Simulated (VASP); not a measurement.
Here is a VASP 6.6.1 calculation.

File INCAR:

```
SYSTEM = AgCl
PREC = Accurate
ENCUT = 520
EDIFF = 1E-6
ISMEAR = 0
SIGMA = 0.05
LREAL = .FALSE.
LASPH = .TRUE.
NELM = 60
ALGO = Normal
ISIF = 2
LWAVE = .FALSE.
LCHARG = .TRUE.
GGA = PE
LELF = .TRUE.
LVHAR = .TRUE.
NBANDS = 66
```

Contents of KPOINTS:

```
Automatic mesh
0
G
  7 5 3
  0 0 0
```

File POSCAR:

```
AgCl
1.0
    0.0000000000     -3.9680551249      0.0000000000
    0.2747307082      0.0000000000     -5.6051095939
   12.0302714249      0.0000000000     -2.2113317502
Ag Cl
6 6
Direct
    0.7500000000      0.3745632454      0.7500991820
    0.7500000000      0.7078965788      0.0834325153
    0.7500000000      0.5412299121      0.4167658486
    0.2500000000     -0.2078799121      0.9165341514
    0.2500000000      0.1254534213      0.2498674847
    0.2500000000     -0.0412132454      0.5832008180
    0.2500000000      0.2919738411      0.9166318913
    0.2500000000      0.6253071745      0.2499652247
    0.2500000000      0.4586405078      0.5832985580
    0.7500000000     -0.1252905078      0.7500014420
    0.7500000000      0.2080428255      0.0833347753
    0.7500000000      0.0413761589      0.4166681087
```

Potentials or basis: VASP PAW PBE potentials, release 64 (Ag, Cl).

The run is started by

```bash
$ cat potpaw_PBE.64/Ag/POTCAR potpaw_PBE.64/Cl/POTCAR > POTCAR
$ mpirun -np 1 vasp_std > vasp.out
```

Problem. Predict the largest force.

Solution. 2.004 eV/Å.

Problem. Predict the band gap on the k mesh.

Solution. Zero (bands 54 and 55 overlap by 0.21 eV).

Problem. Predict the pressure.

Solution. 0.0 GPa.

Forces on the atoms (eV/Å):
```
Ag   0.371  0.000  0.016
Ag   0.392  0.000  0.019
Ag   0.038  0.000  0.001
Ag  -0.392  0.000 -0.019
Ag  -0.371  0.000 -0.016
Ag  -0.038  0.000 -0.001
Cl  -2.002  0.000 -0.101
Cl  -0.123  0.000 -0.003
Cl  -0.080  0.000 -0.001
Cl   0.123  0.000  0.003
Cl   2.002  0.000  0.101
Cl   0.080  0.000  0.001
```

Caveat: the cell differs from its parent crystal (the part above a cut slid along it); semilocal functionals underestimate gaps, and a narrow one can read as zero; forces of over 1 eV/Å act on the atoms, so gaps and moduli don't describe the material at rest.

The PBE single point behind this (12 atoms in its input) needed 18 min on one MPI rank of Intel Xeon 8259CL. The host was shared with other jobs.
